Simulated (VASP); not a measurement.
Input of a VASP 6.6.1 run:

The input POSCAR:

```
Mg3Sb2
1.0
    4.5990476497      0.0000000000      0.0000000000
   -2.2995238249      3.9828920979      0.0000000000
    0.0000000000      0.0000000000      7.2896258639
Sb Mg
2 3
Direct
    0.3333333333      0.6666666667      0.2288398273
    0.6666666667      0.3333333333      0.7711601727
    0.0000000000      0.0000000000      0.0000000000
    0.3333333333      0.6666666667      0.6336972844
    0.6666666667      0.3333333333      0.3663027156
```

The input INCAR.step1:

```
SYSTEM = Mg3Sb2
PREC = Accurate ; ENCUT = 660
ISMEAR = 0 ; SIGMA = 0.05
LREAL = .FALSE. ; LASPH = .TRUE.
NELM = 120 ; GGA = PE
ALGO = Normal ; EDIFF = 1E-5
LWAVE = .TRUE. ; LCHARG = .FALSE.
GGA_COMPAT = .FALSE. ; IBRION = 2
ISIF = 3 ; EDIFFG = -0.005
NELMIN = 4 ; NSW = 100
```

The input INCAR.step2:

```
SYSTEM = Mg3Sb2
PREC = Accurate ; ENCUT = 660
EDIFF = 1E-7 ; ISMEAR = 0
SIGMA = 0.05 ; LREAL = .FALSE.
LASPH = .TRUE. ; NELM = 120
ALGO = Normal ; ISIF = 4
LWAVE = .FALSE. ; LCHARG = .FALSE.
METAGGA = R2SCAN ; LMIXTAU = .TRUE.
IBRION = 2 ; NSW = 60
EDIFFG = -0.01 ; ISTART = 1
GGA_COMPAT = .FALSE. ; NELMIN = 4
```

KPOINTS

```
regular mesh
0
G
  6 6 4
  0 0 0
```

Potentials or basis: VASP PAW PBE potentials, release 64 (Sb, Mg).

Launch:

```bash
$ cat potpaw_PBE.64/Sb/POTCAR potpaw_PBE.64/Mg/POTCAR > POTCAR
$ cp INCAR.step1 INCAR
$ mpirun -np 1 vasp_std > vasp.out
$ cp INCAR.step2 INCAR
$ mpirun -np 1 vasp_std > vasp.out
```

Task: Predict the band gap on the k mesh.

Result: 0.59 eV (least direct gap 1.69 eV).

The path:
| step | energy change (eV) | largest force (eV/Å) | pressure (GPa) | volume (Å³) |
| --- | --- | --- | --- | --- |
| 1 | 0.0000 | 0.0309 | -0.93 | 133.53 |
| 2 | -0.0001 | 0.0221 | -0.92 | 133.53 |
| 3 | -0.0002 | 0.0128 | -0.90 | 133.53 |
| 4 | -0.0002 | 0.0049 | -0.88 | 133.53 |

Caveat: semilocal functionals underestimate gaps, and a narrow one can read as zero; the PAW data sets were made with another functional, which shifts forces and pressure a little; spin-orbit coupling is left out, which moves the levels of the heavy elements. A k mesh can miss the band edges.

Timing: the r2SCAN cell relaxation behind this (5 atoms in its input) took 23 min of wall time on one MPI rank of virtual AMD Turin. The host was shared, so the time is rough.
